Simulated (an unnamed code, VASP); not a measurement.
**C: VASP beside the unnamed code**

The input INCAR:

```
  ALGO = Normal
  EDIFF = 1E-6
  ENCUT = 520
  GGA = CA
  ISIF = 2
  ISMEAR = 0
  LASPH = True
  LCHARG = True
  LELF = True
  LREAL = False
  LVHAR = True
  LWAVE = False
  NBANDS = 36
  NELM = 60
  PREC = Accurate
  SIGMA = 0.05
```

The input KPOINTS:

```
k-points
0
Gamma
  12 12 2
```

File POSCAR:

```
C
1.0
    2.6084000000      0.0000000000      0.0000000000
   -1.3042000000      2.2589406632      0.0000000000
    0.0000000000      0.0000000000     12.9064000000
C
12
Direct
    0.0000000000      0.0000000000      0.1868599868
    0.0000000000      0.0000000000      0.6868599868
    0.0000000000      0.0000000000      0.3131400132
    0.0000000000      0.0000000000      0.8131400132
    0.3333333333      0.6666666667      0.5207718743
    0.6666666667      0.3333333333      0.0207718743
    0.3333333333      0.6666666667      0.9792281257
    0.6666666667      0.3333333333      0.4792281257
    0.3333333333      0.6666666667      0.6450609412
    0.6666666667      0.3333333333      0.1450609412
    0.3333333333      0.6666666667      0.8549390588
    0.6666666667      0.3333333333      0.3549390588
```

Input for the unnamed code:

```yaml
crystal:
  lattice:
    - [2.6084, 0.0, 0.0]
    - [-1.3042, 2.2589406632, 0.0]
    - [0.0, 0.0, 12.9064]
  atoms:
    - { symbol: C, position: [0.0, 0.0, 0.1868599868] }
    - { symbol: C, position: [0.0, 0.0, 0.6868599868] }
    - { symbol: C, position: [0.0, 0.0, 0.3131400132] }
    - { symbol: C, position: [0.0, 0.0, 0.8131400132] }
    - { symbol: C, position: [0.3333333333, 0.6666666667, 0.5207718743] }
    - { symbol: C, position: [0.6666666667, 0.3333333333, 0.0207718743] }
    - { symbol: C, position: [0.3333333333, 0.6666666667, 0.9792281257] }
    - { symbol: C, position: [0.6666666667, 0.3333333333, 0.4792281257] }
    - { symbol: C, position: [0.3333333333, 0.6666666667, 0.6450609412] }
    - { symbol: C, position: [0.6666666667, 0.3333333333, 0.1450609412] }
    - { symbol: C, position: [0.3333333333, 0.6666666667, 0.8549390588] }
    - { symbol: C, position: [0.6666666667, 0.3333333333, 0.3549390588] }
basis:
  ecutwfc: 520.0
kpoints:
  mp_grid: { grid: [12, 12, 2] }
hamiltonian:
  xc: lda
  pseudopotentials: { kind: paw, paw: { folder: soft_1 } }
scf:
  occupations: { method: gaussian, width: 0.05 }
output:
  forces: true
  stress: true
  eigenvalues: true
```

Alike in both runs: task single point; functional LDA; k mesh 12 × 12 × 2; occupations gaussian, width 0.05 eV; no spin polarisation.

|  | VASP | unnamed code |
| --- | --- | --- |
| version | VASP 6.6.1 | unnamed code |
| potentials or method | VASP PAW LDA potentials, release 64 (C), cutoff 520 eV | scalar-relativistic, plane waves, PAW |
| valence electrons in the cell | 48 | 48 |

The unnamed code gave:

| Item | Value |
| --- | --- |
| gap on the k mesh at the Fermi level (eV) | 4.12 |
| least direct gap on the mesh (eV) | 5.09 |
| rms of the force components (eV/Å) | 0.043 |

Q: What did VASP give for the same quantities?

A: gap on the k mesh at the Fermi level (eV): 4.12; least direct gap on the mesh (eV): 5.09; rms of the force components (eV/Å): 0.041.

LDA's correlation is that of Perdew and Zunger in VASP and of Perdew and Wang (1992) in the unnamed code. Atom by atom the forces differ by 0.002 eV/Å (rms over components).

Run times:

- unnamed code: 7.3 s of wall time on 2 threads of an Arm Neoverse N1, started by `dft run input.yaml --threads 2 --pin off --max-ram 4096MiB --backend cpu --events-out ev --progress --plain --runs-dir out`.

Each run was timed once on a host shared with other jobs, which can slow it. A time includes anything else that the run computed. The unnamed code was a development build. These times show the scale of the cost.
